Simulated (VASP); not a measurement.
# TaN (R-3m) in VASP: further runs, part 2 of 2

VASP 6.6.1. Earlier steps stand in the parts before.

**3. Single point, PBEsol (9.91 Å³/atom)**

This run uses another cell than the first one, of 9.91 Å³/atom.

Contents of INCAR:

```
SYSTEM = TaN
PREC = Accurate ; ENCUT = 700
EDIFF = 1E-6 ; ISMEAR = 0
SIGMA = 0.15 ; LREAL = .False.
LASPH = .True. ; NELM = 120
ALGO = Normal ; ISIF = 2
LWAVE = .False. ; LCHARG = .True.
GGA = PS ; LELF = .True.
LVHAR = .True. ; NBANDS = 16
GGA_COMPAT = .False.
```

Contents of KPOINTS:

```
Automatic mesh
0
Gamma
  20 20 20
  0 0 0
```

Contents of POSCAR:

```
TaN
1.0
   -0.1704203380      2.0660670378      2.0660670378
    2.0660670378     -0.1704203380      2.0660670378
    2.0660670378      2.0660670378     -0.1704203380
Ta N
1 1
Direct
    0.5000000000      0.5000000000      0.5000000000
    0.0000000000      0.0000000000      0.0000000000
```

Potentials or basis: VASP PAW PBE potentials, release 64 (Ta_sv_GW, N).

The run is started by

```bash
cat potpaw_PBE.64/Ta_sv_GW/POTCAR potpaw_PBE.64/N/POTCAR > POTCAR
mpirun -np 1 vasp_std > vasp.out
```

OUTCAR:

```text
SYSTEM = TaN
   PREC = Accurate
   ENCUT = 700
   EDIFF = 1E-6
   ISMEAR = 0
   LREAL = .False.
   LASPH = .True.
   NELM = 120
   ISIF = 2
   GGA = PS

 ion  position               nearest neighbor table
   1  0.500  0.500  0.500-   2 2.15   2 2.15   2 2.15   2 2.15   2 2.15   2 2.15
   2  0.000  0.000  0.000-   1 2.15   1 2.15   1 2.15   1 2.15   1 2.15   1 2.15

  LATTYP: Found a trigonal (rhomboedric) cell.
 ALAT       =     2.9268257722
 COS(alpha) =     0.4160990780

  Lattice vectors:

 A1 = (  -0.1704203380,   2.0660670378,   2.0660670378)
 A2 = (   2.0660670378,  -0.1704203380,   2.0660670378)
 A3 = (   2.0660670378,   2.0660670378,  -0.1704203380)

Analysis of symmetry for initial positions (statically):
=====================================================================
 Subroutine PRICEL returns:
 Original cell was already a primitive cell.

 Routine SETGRP: Setting up the symmetry group for a
 trigonal (rhombohedral) supercell.

 Subroutine GETGRP returns: Found 12 space group operations
 (whereof 12 operations were pure point group operations)
 out of a pool of 12 trial point group operations.

The static configuration has the point symmetry D_3d.

Analysis of symmetry for dynamics (positions and initial velocities):
=====================================================================
 Subroutine PRICEL returns:
 Original cell was already a primitive cell.

 Routine SETGRP: Setting up the symmetry group for a
 trigonal (rhombohedral) supercell.

 Subroutine GETGRP returns: Found 12 space group operations
 (whereof 12 operations were pure point group operations)
 out of a pool of 12 trial point group operations.

The dynamic configuration has the point symmetry D_3d.

 Subroutine INISYM returns: Found 12 space group operations
 (whereof 12 operations are pure point group operations),
 and found     1 'primitive' translations

----------------------------------------------------------------------------------------

                                     Primitive cell

  volume of cell :      19.8160

  direct lattice vectors                    reciprocal lattice vectors
    -0.170420338  2.066067038  2.066067038    -0.213947816  0.233181916  0.233181916
     2.066067038 -0.170420338  2.066067038     0.233181916 -0.213947816  0.233181916
     2.066067038  2.066067038 -0.170420338     0.233181916  0.233181916 -0.213947816

  length of vectors
     2.926825772  2.926825772  2.926825772     0.393091948  0.393091948  0.393091948

  position of ions in fractional coordinates (direct lattice)
     0.500000000  0.500000000  0.500000000
     0.000000000  0.000000000  0.000000000

  ion indices of the primitive-cell ions
   primitive index   ion index
                 1           1
                 2           2

----------------------------------------------------------------------------------------

 KPOINTS: Automatic mesh

Automatic generation of k-mesh.
 Grid dimensions read from file:
 generate k-points for:   20   20   20

 Generating k-lattice:

  Cartesian coordinates                     Fractional coordinates (reciprocal lattice)
    -0.010697391  0.011659096  0.011659096     0.050000000  0.000000000  0.000000000
     0.011659096 -0.010697391  0.011659096     0.000000000  0.050000000  0.000000000
     0.011659096  0.011659096 -0.010697391     0.000000000  0.000000000  0.050000000

  Length of vectors
     0.019654597  0.019654597  0.019654597

  Shift w.r.t. Gamma in fractional coordinates (k-lattice)
     0.000000000  0.000000000  0.000000000

 Subroutine IBZKPT returns following result:
 ===========================================

 Found    781 irreducible k-points:

 Following reciprocal coordinates:
            Coordinates               Weight
  0.000000  0.000000  0.000000      1.000000
  0.050000  0.000000  0.000000      6.000000
  0.100000  0.000000  0.000000      6.000000
  0.150000  0.000000  0.000000      6.000000
  0.200000  0.000000  0.000000      6.000000
  0.250000  0.000000  0.000000      6.000000
[... 16 lines left out ...]
 -0.400000  0.050000 -0.000000     12.000000
 -0.350000  0.050000  0.000000     12.000000
 [... further k-points ...]
   k-points           NKPTS =    781   k-points in BZ     NKDIM =    781   number of bands    NBANDS=     16
   number of dos      NEDOS =    301   number of ions     NIONS =      2
   total plane-waves  NPLWV =  21952
   dimension x,y,z NGX =    28 NGY =   28 NGZ =   28
   dimension x,y,z NGXF=    56 NGYF=   56 NGZF=   56
   ions per type =               1   1
   NGX,Y,Z   is equivalent  to a cutoff of  15.90, 15.90, 15.90 a.u.
   NGXF,Y,Z  is equivalent  to a cutoff of  31.81, 31.81, 31.81 a.u.
 SYSTEM =  TaN
   PREC   = accura    normal or accurate (medium, high low for compatibility)
   ISTART =      0    job   : 0-new  1-cont  2-samecut
   ICHARG =      2    charge: 1-file 2-atom 10-const
   ISPIN  =      1    spin polarized calculation?
   LNONCOLLINEAR =      F non collinear calculations
   LSORBIT =      F    spin-orbit coupling
   LASPH  =      T    aspherical Exc in radial PAW
   ENCUT  =  700.0 eV  51.45 Ry    7.17 a.u.   6.31  6.31  6.31*2*pi/ulx,y,z
   NELM   =    120;   NELMIN=  2; NELMDL= -5     # of ELM steps
   EDIFF  = 0.1E-05   stopping-criterion for ELM
   LREAL  =      F    real-space projection
   EDIFFG = 0.1E-04   stopping-criterion for IOM
   NSW    =      0    number of steps for IOM
   IBRION =     -1    ionic relax: 0-MD 1-quasi-New 2-CG
   NFREE  =      0    steps in history (QN), initial steepest desc. (CG)
   ISIF   =      2    stress and relaxation
   ISYM   =      2    0-nonsym 1-usesym 2-fastsym
   POTIM  = 0.5000    time-step for ionic-motion
   TEBEG  =    0.0;   TEEND  =   0.0 temperature during run
   PSTRESS=    0.0 pullay stress
   NELECT =      18.0000    total number of electrons
   NUPDOWN=      -1.0000    fix difference up-down
   EMIN   =  10.00;   EMAX   =-10.00  energy-range for DOS
   EFERMI =   0.00;   METHOD = LEGACY
   ISMEAR =     0;   SIGMA  =   0.15  broadening in eV -4-tet -1-fermi 0-gaus
   EFERMI_NEDOS =   21; number of points for ismear=-14 and -15
   IALGO  =     38    algorithm
   IMIX   =      4    mixing-type and parameters
     AMIX     =   0.40;   BMIX     =  1.00
     AMIX_MAG =   1.60;   BMIX_MAG =  1.00
  volume/ion in A,a.u.               =       9.91        66.86
  Fermi-wavevector in a.u.,A,eV,Ry     =   1.585478  2.996120 34.201534  2.513742
  Thomas-Fermi vector in A             =   2.684937
   LORBIT       =      0    0 simple, 1 ext, 2 COOP (PROOUT), +10 PAW based schemes
   GGA     = PS    functional components
   LHFCALC =     F    Hartree Fock is set to
   AEXX    =    0.0000 exact exchange contribution
   IVDW    =     0    specifies the selected vdW correction
   LEPSILON=     F    determine dielectric tensor
   LRPA    =     F    only Hartree local field effects (RPA)
 non-spin polarized calculation
 Gauss-broadening in eV      SIGMA  =   0.15
  energy-cutoff  :      700.00
  volume of cell :       19.82
 maximum number of plane-waves:       846
 NGX is ok and might be reduce to    28

 number of electron      18.0000000 magnetization

 Free energy of the ion-electron system (eV)
  ---------------------------------------------------
  ext. energy  EPLUGINS =         0.00000000
  ---------------------------------------------------
  free energy    TOTEN  =       -25.58452319 eV

  energy without entropy =      -25.57690635  energy(sigma->0) =      -25.58071477

 E-fermi :  14.6318     XC(G=0): -14.3788

 val. band max:       14.6284831333   @ k =  -0.4500  -0.4500   0.3500
 cond. band min:      14.6339120561   @ k =  -0.2500   0.2000   0.0500
 fundamental gap:      0.0054289229
 Fermi energy:        14.6318347280

 k-point     1 :       0.0000    0.0000    0.0000
  band No.  band energies     occupation
      1     -54.6627      2.00000
      2     -20.8810      2.00000
      3     -20.8810      2.00000
      4     -20.6350      2.00000
      5      -4.5801      2.00000
      6      10.6630      2.00000
[... 8 lines left out ...]
     15      24.1686      0.00000
     16      39.2295      0.00000
[... 419 lines left out ...]
 k-point    24 :      -0.3500    0.0500    0.0000
  band No.  band energies     occupation
      1     -54.6012      2.00000
      2     -21.7569      2.00000
      3     -20.9218      2.00000
      4     -20.7729      2.00000
      5      -1.9279      2.00000
      6       4.8286      2.00000
[... 8 lines left out ...]
     15      26.6548      0.00000
     16      27.9853      0.00000

 [... further k-points ...]

------------------------ aborting loop because EDIFF is reached ----------------------------------------

  FORCE on cell =-STRESS in cart. coord.  units (eV):
  Direction    XX          YY          ZZ          XY          YZ          ZX
  --------------------------------------------------------------------------------------
  -------------------------------------------------------------------------------------
  Total        2.8305557      2.8305557      2.8305557      0.9151273      0.9151273      0.9151273
  in kB      228.8581006    228.8581006    228.8581006     73.9905200     73.9905200     73.9905200
  external PRESSURE =     228.8581006 kB  Pullay stress =       0.0000000 kB

 VOLUME and BASIS-vectors are now :
 -----------------------------------------------------------------------------
  energy-cutoff  :      700.00
  volume of cell :       19.82
      direct lattice vectors                 reciprocal lattice vectors
    -0.170420338  2.066067038  2.066067038    -0.213947816  0.233181916  0.233181916
     2.066067038 -0.170420338  2.066067038     0.233181916 -0.213947816  0.233181916
     2.066067038  2.066067038 -0.170420338     0.233181916  0.233181916 -0.213947816

 POSITION                                       TOTAL-FORCE (eV/Angst)
 -----------------------------------------------------------------------------------
      1.98086      1.98086      1.98086         0.000000     -0.000000      0.000000
      0.00000      0.00000      0.00000        -0.000000      0.000000     -0.000000
 -----------------------------------------------------------------------------------
    total drift:                                0.000000      0.000000      0.000000

  FREE ENERGIE OF THE ION-ELECTRON SYSTEM (eV)
  ---------------------------------------------------
  free  energy   TOTEN  =       -25.5845231875 eV

  energy  without entropy=      -25.5769063539  energy(sigma->0) =      -25.58071477
```

Wall time 12 min (1 thread of AMD EPYC 7R43 (Zen 3), shared host); peak memory 0.48 GiB.

What came out:

* Free energy: -25.5845 eV
* Pressure: 22.9 GPa
* Band gap on the k mesh: zero (bands 9 and 10 overlap by 5.82 eV)

Stress tensor (GPa, compression positive):
```
22.89  7.40  7.40
 7.40 22.89  7.40
 7.40  7.40 22.89
```

Caveat: the cell stands under pressure; the PAW data sets were made with another functional, which shifts forces and pressure a little; spin-orbit coupling is left out, which moves the levels of the heavy elements.

**4. Single point, PBEsol (9.63 Å³/atom)**

This run uses another cell than the first one, of 9.63 Å³/atom.

Contents of INCAR:

```
SYSTEM = TaN
PREC = Accurate ; ENCUT = 520
EDIFF = 1E-6 ; ISMEAR = 0
SIGMA = 0.15 ; LREAL = .False.
LASPH = .True. ; NELM = 80
ALGO = Normal ; ISIF = 2
LWAVE = .False. ; LCHARG = .True.
GGA = PS ; LELF = .True.
LVHAR = .True. ; NBANDS = 15
```

KPOINTS is that of step 3.

Contents of POSCAR:

```
TaN
1.0
   -0.2507667144      2.0097505430      2.0097505430
    2.0097505430     -0.2507667144      2.0097505430
    2.0097505430      2.0097505430     -0.2507667144
Ta N
1 1
Direct
    0.5000000000      0.5000000000      0.5000000000
    0.0000000000      0.0000000000      0.0000000000
```

Potentials or basis: VASP PAW PBE potentials, release 64 (Ta_pv, N).

The run is started by

```bash
cat potpaw_PBE.64/Ta_pv/POTCAR potpaw_PBE.64/N/POTCAR > POTCAR
mpirun -np 1 vasp_std > vasp.out
```

OUTCAR:

```text
SYSTEM = TaN
   PREC = Accurate
   ENCUT = 520
   EDIFF = 1E-6
   ISMEAR = 0
   LREAL = .False.
   LASPH = .True.
   NELM = 80
   ISIF = 2
   GGA = PS

 ion  position               nearest neighbor table
   1  0.500  0.500  0.500-   2 2.14   2 2.14   2 2.14   2 2.14   2 2.14   2 2.14
   2  0.000  0.000  0.000-   1 2.14   1 2.14   1 2.14   1 2.14   1 2.14   1 2.14

  LATTYP: Found a trigonal (rhomboedric) cell.
 ALAT       =     2.8532575130
 COS(alpha) =     0.3723266135

  Lattice vectors:

 A1 = (  -0.2507667144,   2.0097505430,   2.0097505430)
 A2 = (   2.0097505430,  -0.2507667144,   2.0097505430)
 A3 = (   2.0097505430,   2.0097505430,  -0.2507667144)

Analysis of symmetry for initial positions (statically):
=====================================================================
 Subroutine PRICEL returns:
 Original cell was already a primitive cell.

 Routine SETGRP: Setting up the symmetry group for a
 trigonal (rhombohedral) supercell.

 Subroutine GETGRP returns: Found 12 space group operations
 (whereof 12 operations were pure point group operations)
 out of a pool of 12 trial point group operations.

The static configuration has the point symmetry D_3d.

Analysis of symmetry for dynamics (positions and initial velocities):
=====================================================================
 Subroutine PRICEL returns:
 Original cell was already a primitive cell.

 Routine SETGRP: Setting up the symmetry group for a
 trigonal (rhombohedral) supercell.

 Subroutine GETGRP returns: Found 12 space group operations
 (whereof 12 operations were pure point group operations)
 out of a pool of 12 trial point group operations.

The dynamic configuration has the point symmetry D_3d.

 Subroutine INISYM returns: Found 12 space group operations
 (whereof 12 operations are pure point group operations),
 and found     1 'primitive' translations

----------------------------------------------------------------------------------------

                                     Primitive cell

  volume of cell :      19.2580

  direct lattice vectors                    reciprocal lattice vectors
[... 120 lines left out ...]
  energy-cutoff  :      520.00
  volume of cell :       19.26
 maximum number of plane-waves:       530
 NGX is ok and might be reduce to    24

 number of electron      16.0000002 magnetization

 Free energy of the ion-electron system (eV)
  ---------------------------------------------------
  ext. energy  EPLUGINS =         0.00000000
  ---------------------------------------------------
  free energy    TOTEN  =       -22.77779949 eV

  energy without entropy =      -22.76855753  energy(sigma->0) =      -22.77317851

 E-fermi :  10.2538     XC(G=0): -14.1479

 val. band max:       10.2525286762   @ k =  -0.4000   0.1500   0.0000
 cond. band min:      10.2659278859   @ k =   0.4000   0.2500   0.2000
 fundamental gap:      0.0133992097
 Fermi energy:        10.2537907971

 k-point     1 :       0.0000    0.0000    0.0000
  band No.  band energies     occupation
      1     -25.1096      2.00000
      2     -25.1096      2.00000
      3     -24.7881      2.00000
      4      -9.0407      2.00000
      5       6.3939      2.00000
      6       6.3939      2.00000
      7       6.8210      2.00000
      8       6.8210      2.00000
      9       7.2148      2.00000
     10       9.7496      2.00000
     11      11.0709      0.00000
     12      11.0709      0.00000
     13      14.1561      0.00000
     14      20.6468      0.00000
[... 401 lines left out ...]
      2     -25.1215      2.00000
      3     -24.9436      2.00000
      4      -6.2732      2.00000
      5       0.4287      2.00000
      6       2.5366      2.00000
      7       4.0988      2.00000
      8       9.9920      1.98642
      9      10.8692      0.00000
     10      12.4541      0.00000
     11      16.6186      0.00000
     12      17.1104      0.00000
     13      17.7330      0.00000
     14      22.5630      0.00000
     15      23.1397      0.00000

 [... further k-points ...]

------------------------ aborting loop because EDIFF is reached ----------------------------------------

  FORCE on cell =-STRESS in cart. coord.  units (eV):
  Direction    XX          YY          ZZ          XY          YZ          ZX
  --------------------------------------------------------------------------------------
  -------------------------------------------------------------------------------------
  Total        4.5328425      4.5328425      4.5328425      1.4192206      1.4192206      1.4192206
  in kB      377.1117169    377.1117169    377.1117169    118.0726451    118.0726451    118.0726451
  external PRESSURE =     377.1117169 kB  Pullay stress =       0.0000000 kB

 VOLUME and BASIS-vectors are now :
 -----------------------------------------------------------------------------
  energy-cutoff  :      520.00
  volume of cell :       19.26
      direct lattice vectors                 reciprocal lattice vectors
    -0.250766714  2.009750543  2.009750543    -0.206470729  0.235905898  0.235905898
     2.009750543 -0.250766714  2.009750543     0.235905898 -0.206470729  0.235905898
     2.009750543  2.009750543 -0.250766714     0.235905898  0.235905898 -0.206470729

 POSITION                                       TOTAL-FORCE (eV/Angst)
 -----------------------------------------------------------------------------------
      1.88437      1.88437      1.88437         0.000000      0.000000     -0.000000
      0.00000      0.00000      0.00000        -0.000000     -0.000000      0.000000
 -----------------------------------------------------------------------------------
    total drift:                                0.000000     -0.000000     -0.000000

  FREE ENERGIE OF THE ION-ELECTRON SYSTEM (eV)
  ---------------------------------------------------
  free  energy   TOTEN  =       -22.7777994902 eV

  energy  without entropy=      -22.7685575330  energy(sigma->0) =      -22.77317851
```

OSZICAR:

```text
N       E                     dE             d eps       ncg     rms          rms(c)
DAV:   1     0.891930906638E+02    0.89193E+02   -0.88177E+03 23510   0.115E+03
DAV:   2    -0.229626476968E+02   -0.11216E+03   -0.10581E+03 28820   0.308E+02
DAV:   3    -0.255544285207E+02   -0.25918E+01   -0.25756E+01 26328   0.441E+01
DAV:   4    -0.255633898983E+02   -0.89614E-02   -0.89580E-02 30436   0.274E+00
DAV:   5    -0.255634395818E+02   -0.49683E-04   -0.49682E-04 26518   0.179E-01    0.292E+01
DAV:   6    -0.228422066236E+02    0.27212E+01   -0.48230E+00 28832   0.255E+01    0.126E+01
DAV:   7    -0.228130981571E+02    0.29108E-01   -0.62909E-01 27021   0.581E+00    0.817E+00
DAV:   8    -0.227856796429E+02    0.27419E-01   -0.12319E-01 28085   0.277E+00    0.178E+00
DAV:   9    -0.227779498123E+02    0.77298E-02   -0.19926E-02 26223   0.114E+00    0.247E-01
DAV:  10    -0.227779308706E+02    0.18942E-04   -0.15049E-03 27616   0.465E-01    0.890E-02
DAV:  11    -0.227778010895E+02    0.12978E-03   -0.26100E-04 26833   0.175E-01    0.275E-02
DAV:  12    -0.227778001663E+02    0.92312E-06   -0.19979E-05 25845   0.427E-02    0.108E-02
DAV:  13    -0.227777994902E+02    0.67615E-06   -0.17480E-06 23777   0.101E-02
   1 F= -.22777799E+02 E0= -.22773179E+02  d E =-.924196E-02
```

Run time: 71 s. Hardware: 1 thread of Intel Xeon 6975P-C (Granite Rapids), shared host; peak memory 0.33 GiB.

Results:

| Property | Result |
| --- | --- |
| Free energy | -22.7778 eV |
| Pressure | 37.7 GPa |
| Band gap on the k mesh | zero (bands 8 and 9 overlap by 6.48 eV) |

Caveat: the cell stands under pressure; the PAW data sets were made with another functional, which shifts forces and pressure a little; spin-orbit coupling is left out, which moves the levels of the heavy elements.

**5. Overview**

```csv
potentials or basis,cell,cutoff (eV),gap on the mesh (eV),pressure (GPa)
"VASP PAW PBE potentials, release 64 (Ta_sv_GW, N)","a = 3.310 Å, angles 52.2°, 2 atoms",700,none,1.7
"VASP PAW PBE potentials, release 64 (Ta_sv_GW, N)","a = 2.927 Å, angles 65.4°, 2 atoms",700,none,22.9
"VASP PAW PBE potentials, release 64 (Ta_pv, N)","a = 2.853 Å, angles 68.1°, 2 atoms",520,none,37.7
```

Alike in all rows: task single point; level PBEsol; no spin polarisation; k mesh 20 × 20 × 20; smearing gaussian 0.15 eV.

Caveats: the PAW data sets were made with another functional, which shifts forces and pressure a little; spin-orbit coupling is left out, which moves the levels of the heavy elements; the cell stands under pressure (at least some runs).

Absolute energies hang on the potentials; compare differences alone.
